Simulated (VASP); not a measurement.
# CaCeAs2 (P4/nmm) in VASP: density of states with PBE

Aim: the density of states of CaCeAs2 with PBE.

Everything below comes from runs of VASP 6.6.1. Logs are shortened: lines on timing, memory, paths and dates and some standing lists are left out, and cuts for length are marked.

**1. The cell of the first run**

Symmetry: P4/nmm, No. 129, tetragonal system. Conventional cell: a = 4.188 Å, b = 4.188 Å, c = 10.810 Å, α = 90.00°, β = 90.00°, γ = 90.00°. Within 3.7 Å of Ca (site symmetry -4m2) lie 4 As at 2.82 Å and 4 Ca at 2.96 Å and 4 Ce at 3.60 Å. As (site symmetry 4mm) has 4 Ca at 2.82 Å and 4 Ce at 3.14 Å within 3.7 Å. Within 3.9 Å of As (site symmetry -4m2) lie 4 As at 2.96 Å and 4 Ce at 3.24 Å. Within 4.1 Å of Ce (site symmetry 4mm) lie 8 As at 3.14 to 3.24 Å and 4 Ca at 3.60 Å.

**2. Density of states, PBE**

POSCAR reads:

```
CaCeAs2
1.0
    4.1877580000      0.0000000000      0.0000000000
    0.0000000000      4.1877580000      0.0000000000
    0.0000000000      0.0000000000     10.8103030000
Ca As Ce
2 4 2
Direct
    0.7500000000      0.2500000000      0.0000000000
    0.2500000000      0.7500000000      0.0000000000
    0.2500000000      0.2500000000      0.1747000000
    0.7500000000      0.7500000000      0.8253000000
    0.7500000000      0.2500000000      0.5000000000
    0.2500000000      0.7500000000      0.5000000000
    0.2500000000      0.2500000000      0.7293000000
    0.7500000000      0.7500000000      0.2707000000
```

INCAR.step1 reads:

```
ALGO = Normal ; EDIFF = 1E-6
ENCUT = 400 ; GGA = PE
GGA_COMPAT = F ; ISIF = 2
ISMEAR = -1 ; LASPH = T
LCHARG = T ; LMAXMIX = 6
LORBIT = 11 ; LREAL = F
LWAVE = F ; NBANDS = 42
NEDOS = 2001 ; NELM = 200
PREC = Accurate ; SIGMA = 0.1
```

KPOINTS.step1 reads:

```
k-points
0
Gamma
  6 6 3
```

INCAR.step2 reads:

```
ALGO = Normal ; EDIFF = 1E-6
ENCUT = 400 ; GGA = PE
GGA_COMPAT = F ; ICHARG = 11
ISIF = 2 ; ISMEAR = -5
LASPH = T ; LCHARG = F
LMAXMIX = 6 ; LORBIT = 11
LREAL = F ; LWAVE = F
NBANDS = 42 ; NEDOS = 1001
NELM = 200 ; PREC = Accurate
SIGMA = 0.1
```

KPOINTS.step2 reads:

```
k-points
0
Gamma
  9 9 5
```

Potentials or basis: VASP PAW PBE potentials, release 64 (Ca_sv, As, Ce).

The run is started by

```sh
$ cat potpaw_PBE.64/Ca_sv/POTCAR potpaw_PBE.64/As/POTCAR potpaw_PBE.64/Ce/POTCAR > POTCAR
$ cp INCAR.step1 INCAR
$ cp KPOINTS.step1 KPOINTS
$ mpirun -np 1 vasp_std > vasp.out
$ cp INCAR.step2 INCAR
$ cp KPOINTS.step2 KPOINTS
$ mpirun -np 1 vasp_std > vasp.out
```

OUTCAR:

```text
EDIFF = 1E-6
   ENCUT = 400
   GGA = PE
   ICHARG = 11
   ISIF = 2
   ISMEAR = -5
   LASPH = T
   LORBIT = 11
   LREAL = F
   NELM = 200
   PREC = Accurate

 ion  position               nearest neighbor table
   1  0.750  0.250  0.000-   3 2.82   4 2.82   4 2.82   3 2.82   2 2.96   2 2.96   2 2.96   2 2.96

   2  0.250  0.750  0.000-   3 2.82   4 2.82   3 2.82   4 2.82   1 2.96   1 2.96   1 2.96   1 2.96

   3  0.250  0.250  0.175-   1 2.82   2 2.82   2 2.82   1 2.82
   4  0.750  0.750  0.825-   1 2.82   2 2.82   1 2.82   2 2.82
   5  0.750  0.250  0.500-
   6  0.250  0.750  0.500-
   7  0.250  0.250  0.729-
   8  0.750  0.750  0.271-

  LATTYP: Found a simple tetragonal cell.
 ALAT       =     4.1877580000
 C/A-ratio  =     2.5814058501

  Lattice vectors:

 A1 = (   4.1877580000,   0.0000000000,   0.0000000000)
 A2 = (   0.0000000000,   4.1877580000,   0.0000000000)
 A3 = (   0.0000000000,   0.0000000000,  10.8103030000)

Analysis of symmetry for initial positions (statically):
=====================================================================
 Subroutine PRICEL returns:
 Original cell was already a primitive cell.

 Routine SETGRP: Setting up the symmetry group for a
 simple tetragonal supercell.

 Subroutine GETGRP returns: Found 16 space group operations
 (whereof  4 operations were pure point group operations)
 out of a pool of 16 trial point group operations.

The static configuration has the point symmetry C_2h.
 The point group associated with its full space group is D_4h.

Analysis of symmetry for dynamics (positions and initial velocities):
=====================================================================
 Subroutine PRICEL returns:
 Original cell was already a primitive cell.

 Routine SETGRP: Setting up the symmetry group for a
 simple tetragonal supercell.

 Subroutine GETGRP returns: Found 16 space group operations
 (whereof  4 operations were pure point group operations)
 out of a pool of 16 trial point group operations.

The dynamic configuration has the point symmetry C_2h.
 The point group associated with its full space group is D_4h.

 Subroutine INISYM returns: Found 16 space group operations
 (whereof  4 operations are pure point group operations),
 and found     1 'primitive' translations

----------------------------------------------------------------------------------------

                                     Primitive cell

  volume of cell :     189.5837

  direct lattice vectors                    reciprocal lattice vectors
     4.187758000  0.000000000  0.000000000     0.238791258  0.000000000  0.000000000
     0.000000000  4.187758000  0.000000000     0.000000000  0.238791258  0.000000000
     0.000000000  0.000000000 10.810303000     0.000000000  0.000000000  0.092504345

  length of vectors
     4.187758000  4.187758000 10.810303000     0.238791258  0.238791258  0.092504345

  position of ions in fractional coordinates (direct lattice)
     0.750000000  0.250000000  0.000000000
     0.250000000  0.750000000  0.000000000
     0.250000000  0.250000000  0.174700000
     0.750000000  0.750000000  0.825300000
     0.750000000  0.250000000  0.500000000
     0.250000000  0.750000000  0.500000000
     0.250000000  0.250000000  0.729300000
     0.750000000  0.750000000  0.270700000

  ion indices of the primitive-cell ions
   primitive index   ion index
                 1           1
                 2           2
                 3           3
                 4           4
                 5           5
                 6           6
                 7           7
                 8           8

----------------------------------------------------------------------------------------

 KPOINTS: k-points

Automatic generation of k-mesh.
 Grid dimensions read from file:
 generate k-points for:    9    9    5

 Generating k-lattice:

  Cartesian coordinates                     Fractional coordinates (reciprocal lattice)
     0.026532362  0.000000000  0.000000000     0.111111111  0.000000000  0.000000000
     0.000000000  0.026532362  0.000000000     0.000000000  0.111111111  0.000000000
     0.000000000  0.000000000  0.018500869     0.000000000  0.000000000  0.200000000

  Length of vectors
     0.026532362  0.026532362  0.018500869

  Shift w.r.t. Gamma in fractional coordinates (k-lattice)
     0.000000000  0.000000000  0.000000000

 TETIRR: Found    593 inequivalent tetrahedra from     2430

 Subroutine IBZKPT returns following result:
 ===========================================

 Found     45 irreducible k-points:

 Following reciprocal coordinates:
            Coordinates               Weight
  0.000000  0.000000  0.000000      1.000000
  0.111111  0.000000  0.000000      4.000000
  0.222222  0.000000  0.000000      4.000000
  0.333333  0.000000  0.000000      4.000000
  0.444444  0.000000  0.000000      4.000000
  0.111111  0.111111  0.000000      4.000000
[... 16 lines left out ...]
  0.333333  0.111111  0.200000     16.000000
  0.444444  0.111111  0.200000     16.000000
 [... further k-points ...]
   k-points           NKPTS =     45   k-points in BZ     NKDIM =     45   number of bands    NBANDS=     42
   number of dos      NEDOS =   1001   number of ions     NIONS =      8
   total plane-waves  NPLWV =  56448
   dimension x,y,z NGX =    28 NGY =   28 NGZ =   72
   dimension x,y,z NGXF=    56 NGYF=   56 NGZF=  144
   ions per type =               2   4   2
   NGX,Y,Z   is equivalent  to a cutoff of  11.12, 11.12, 11.07 a.u.
   NGXF,Y,Z  is equivalent  to a cutoff of  22.23, 22.23, 22.14 a.u.
 SYSTEM =  unknown system
   PREC   = accura    normal or accurate (medium, high low for compatibility)
   ISTART =      0    job   : 0-new  1-cont  2-samecut
   ICHARG =     11    charge: 1-file 2-atom 10-const
   ISPIN  =      1    spin polarized calculation?
   LNONCOLLINEAR =      F non collinear calculations
   LSORBIT =      F    spin-orbit coupling
   LASPH  =      T    aspherical Exc in radial PAW
   ENCUT  =  400.0 eV  29.40 Ry    5.42 a.u.   6.83  6.83 17.63*2*pi/ulx,y,z
   NELM   =    200;   NELMIN=  2; NELMDL=  0     # of ELM steps
   EDIFF  = 0.1E-05   stopping-criterion for ELM
   LREAL  =      F    real-space projection
   EDIFFG = 0.1E-04   stopping-criterion for IOM
   NSW    =      0    number of steps for IOM
   IBRION =     -1    ionic relax: 0-MD 1-quasi-New 2-CG
   NFREE  =      0    steps in history (QN), initial steepest desc. (CG)
   ISIF   =      2    stress and relaxation
   ISYM   =      2    0-nonsym 1-usesym 2-fastsym
   POTIM  = 0.5000    time-step for ionic-motion
   TEBEG  =    0.0;   TEEND  =   0.0 temperature during run
   PSTRESS=    0.0 pullay stress
   NELECT =      64.0000    total number of electrons
   NUPDOWN=      -1.0000    fix difference up-down
   EMIN   =  10.00;   EMAX   =-10.00  energy-range for DOS
   EFERMI =   0.00;   METHOD = LEGACY
   ISMEAR =    -5;   SIGMA  =   0.10  broadening in eV -4-tet -1-fermi 0-gaus
   EFERMI_NEDOS =   21; number of points for ismear=-14 and -15
   IALGO  =     38    algorithm
   IMIX   =      4    mixing-type and parameters
     AMIX     =   0.40;   BMIX     =  1.00
     AMIX_MAG =   1.60;   BMIX_MAG =  1.00
  volume/ion in A,a.u.               =      23.70       159.92
  Fermi-wavevector in a.u.,A,eV,Ry     =   1.139903  2.154104 17.679116  1.299378
  Thomas-Fermi vector in A             =   2.276606
   LORBIT       =     11    0 simple, 1 ext, 2 COOP (PROOUT), +10 PAW based schemes
   GGA     = PE    functional components
   LHFCALC =     F    Hartree Fock is set to
   AEXX    =    0.0000 exact exchange contribution
   IVDW    =     0    specifies the selected vdW correction
   LEPSILON=     F    determine dielectric tensor
   LRPA    =     F    only Hartree local field effects (RPA)
 non-spin polarized calculation
 Fermi weights with tetrahedron method with Bloechl corrections
  energy-cutoff  :      400.00
  volume of cell :      189.58
 maximum number of plane-waves:      3467
 NGX is ok and might be reduce to    28

 number of electron      63.9999975 magnetization

 Free energy of the ion-electron system (eV)
  ---------------------------------------------------
  ext. energy  EPLUGINS =         0.00000000
  ---------------------------------------------------
  free energy    TOTEN  =       -40.07887911 eV

  energy without entropy =      -40.07887911  energy(sigma->0) =      -40.07887911

 E-fermi :   6.0169     XC(G=0): -10.2151

 val. band max:        6.0637720423   @ k =   0.2222   0.0000   0.0000
 cond. band min:       6.0011946720   @ k =   0.3333   0.0000   0.2000
 fundamental gap:     -0.0625773703
 Fermi energy:         6.0168693664

 k-point     1 :       0.0000    0.0000    0.0000
  band No.  band energies     occupation
      1     -34.6831      2.00000
      2     -34.4139      2.00000
      3     -28.7458      2.00000
      4     -28.7445      2.00000
      5     -16.1588      2.00000
      6     -16.1588      2.00000
[... 34 lines left out ...]
     41       6.3497      0.00000
     42       6.4534      0.00000

 k-point     2 :       0.1111    0.0000    0.0000
  band No.  band energies     occupation
      1     -34.6749      2.00000
      2     -34.4219      2.00000
      3     -28.7434      2.00000
      4     -28.7429      2.00000
      5     -16.1423      2.00000
      6     -16.1351      2.00000
[... 34 lines left out ...]
     41       6.3798      0.00000
     42       6.4409      0.00000

 k-point     3 :       0.2222    0.0000    0.0000
  band No.  band energies     occupation
      1     -34.6512      2.00000
      2     -34.4450      2.00000
      3     -28.7392      2.00000
      4     -28.7390      2.00000
      5     -16.0921      2.00000
      6     -16.0664      2.00000
[... 34 lines left out ...]
     41       6.4036      0.00000
     42       6.4272      0.00000

 k-point     4 :       0.3333    0.0000    0.0000
  band No.  band energies     occupation
      1     -34.6150      2.00000
      2     -34.4804      2.00000
      3     -28.7343      2.00000
      4     -28.7341      2.00000
      5     -16.0070      2.00000
      6     -15.9597      2.00000
[... 844 lines left out ...]
     41       6.3927      0.00000
     42       6.4503      0.00000

 k-point    23 :       0.3333    0.1111    0.2000
  band No.  band energies     occupation
      1     -34.6106      2.00000
      2     -34.4841      2.00000
      3     -28.7329      2.00000
      4     -28.7326      2.00000
      5     -16.1391      2.00000
      6     -15.8065      2.00000
[... 34 lines left out ...]
     41       6.4024      0.00000
     42       6.4356      0.00000

 k-point    24 :       0.4444    0.1111    0.2000
  band No.  band energies     occupation
      1     -34.5690      2.00000
      2     -34.5251      2.00000
      3     -28.7297      2.00000
      4     -28.7296      2.00000
      5     -16.0469      2.00000
      6     -15.9151      2.00000
[... 34 lines left out ...]
     41       6.4034      0.00000
     42       6.4344      0.00000

 [... further k-points ...]

------------------------ aborting loop because EDIFF is reached ----------------------------------------

  FORCE on cell =-STRESS in cart. coord.  units (eV):
  Direction    XX          YY          ZZ          XY          YZ          ZX
  --------------------------------------------------------------------------------------
  -------------------------------------------------------------------------------------
  Total      -19.2651628    -19.2651628    -17.8800102      0.0000000     -0.0000000     -0.0000000
  in kB     -162.8104379   -162.8104379   -151.1044740      0.0000000     -0.0000000     -0.0000000
  external PRESSURE =    -158.9084499 kB  Pullay stress =       0.0000000 kB

 VOLUME and BASIS-vectors are now :
 -----------------------------------------------------------------------------
  energy-cutoff  :      400.00
  volume of cell :      189.58
      direct lattice vectors                 reciprocal lattice vectors
     4.187758000  0.000000000  0.000000000     0.238791258  0.000000000  0.000000000
     0.000000000  4.187758000  0.000000000     0.000000000  0.238791258  0.000000000
     0.000000000  0.000000000 10.810303000     0.000000000  0.000000000  0.092504345

 POSITION                                       TOTAL-FORCE (eV/Angst)
 -----------------------------------------------------------------------------------
      3.14082      1.04694      0.00000        -0.000000     -0.000000     -0.000000
      1.04694      3.14082      0.00000        -0.000000      0.000000     -0.000000
      1.04694      1.04694      1.88856         0.000000     -0.000000      0.924633
      3.14082      3.14082      8.92174         0.000000      0.000000     -0.924633
      3.14082      1.04694      5.40515        -0.000000      0.000000     -0.000000
      1.04694      3.14082      5.40515         0.000000     -0.000000     -0.000000
      1.04694      1.04694      7.88395         0.000000     -0.000000     -2.150366
      3.14082      3.14082      2.92635         0.000000      0.000000      2.150366
 -----------------------------------------------------------------------------------
    total drift:                                0.000000      0.000000     -0.000000

  FREE ENERGIE OF THE ION-ELECTRON SYSTEM (eV)
  ---------------------------------------------------
  free  energy   TOTEN  =       -40.0788791122 eV

  energy  without entropy=      -40.0788791122  energy(sigma->0) =      -40.07887911

 total charge

# of ion       s       p       d       f       tot
--------------------------------------------------
    1        2.076   5.881   0.471   0.000   8.428
    2        2.076   5.881   0.471   0.000   8.428
    3        1.205   1.654   0.019   0.000   2.879
    4        1.205   1.654   0.019   0.000   2.879
    5        1.273   1.365   0.026   0.000   2.664
    6        1.273   1.365   0.026   0.000   2.664
    7        2.016   5.715   0.835   0.731   9.298
    8        2.016   5.715   0.835   0.731   9.298
--------------------------------------------------
tot         13.140  29.230   2.703   1.462  46.535
```

It took 9.7 min on 1 thread of Intel Xeon Platinum 8488C (Sapphire Rapids), shared host; peak memory 0.38 GiB.

What came out:

- Valence electrons inside the program's atomic spheres: Ca 8.43; As 2.88, 2.66; Ce 9.30

Caveat: spin-orbit coupling is left out, which moves the levels of the heavy elements; without U or exact exchange the f levels are misplaced, which can close gaps and shift moments and volumes; tetrahedron occupations give inexact forces and stress in metals.
